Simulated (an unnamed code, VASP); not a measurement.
# Si: VASP beside the unnamed code

INCAR

```
PREC     = Accurate       # precision mode
ENCUT    = 520            # plane-wave cutoff, eV
EDIFF    = 1E-7           # SCF threshold, eV
ISMEAR   = -1             # smearing method
SIGMA    = 0.1            # smearing width, eV
LREAL    = False          # projectors in reciprocal space
LASPH    = True           # aspherical terms in the spheres
NELM     = 80             # most SCF steps
ALGO     = Normal         # electronic algorithm
ISIF     = 2              # what is computed and relaxed
LWAVE    = False          # write WAVECAR
LCHARG   = True           # write CHGCAR
GGA      = CA             # functional
LELF     = True           # ELF
LVHAR    = True         
NBANDS   = 8              # bands
```

The input KPOINTS:

```
regular mesh
0
Gamma
  16 16 16
```

Contents of POSCAR:

```
Si
1.0
    0.0000000000      1.9074310707      1.9074310707
    1.9074310707      0.0000000000      1.9074310707
    1.9074310707      1.9074310707      0.0000000000
Si
1
Direct
    0.0000000000      0.0000000000      0.0000000000
```

Input for the unnamed code:

```yaml
crystal:
  lattice:
    - [0.0, 1.9074310707, 1.9074310707]
    - [1.9074310707, 0.0, 1.9074310707]
    - [1.9074310707, 1.9074310707, 0.0]
  atoms:
    - { symbol: Si, position: [0.0, 0.0, 0.0] }
hamiltonian:
  xc: lda
  pseudopotentials:
    kind: paw
    paw:
      Si: "pseudopotentials/Si.paw"
basis:
  ecutwfc: 420
  fft_grid_basis: typed
kpoints:
  mp_grid: { grid: [16, 16, 16], shift: [0, 0, 0] }
magnetization:
  spin_polarized: false
scf:
  occupations: { method: fermi_dirac, width: 0.1 }
  lower_state_search: "off"
output:
  stress: true
```

Alike in both runs: task single point; functional LDA; k mesh 16 × 16 × 16; occupations fermi-dirac, width 0.1 eV; no spin polarisation.

|  | VASP | unnamed code |
| --- | --- | --- |
| version | VASP 6.6.1 | unnamed code |
| potentials or method | VASP PAW LDA potentials, release 64 (Si), cutoff 520 eV | plane waves (420 eV) with PAW, scalar-relativistic |
| valence electrons in the cell | 4 | 4 |

VASP gave:

* pressure (GPa): 0.4

Q: What did the unnamed code give for the same quantities?

A: Pressure (GPa): 0.3.

LDA's correlation is that of Perdew and Zunger in VASP and of Perdew and Wang (1992) in the unnamed code.

Cost of the runs:

|  | VASP | unnamed code |
| --- | --- | --- |
| wall time | not given | 0.45 s |
| run on | 1 core | 2 threads |
| processor | AMD EPYC 9R45 (Zen 5) | Arm Neoverse V2 |
| launch command | `mpirun -np 1 vasp_std > vasp.out` | not recorded |

Each time is that of a single run on a host shared with other jobs, which can slow it. A time includes anything else that the run computed. The unnamed code was a development build. These times show the scale of the cost.
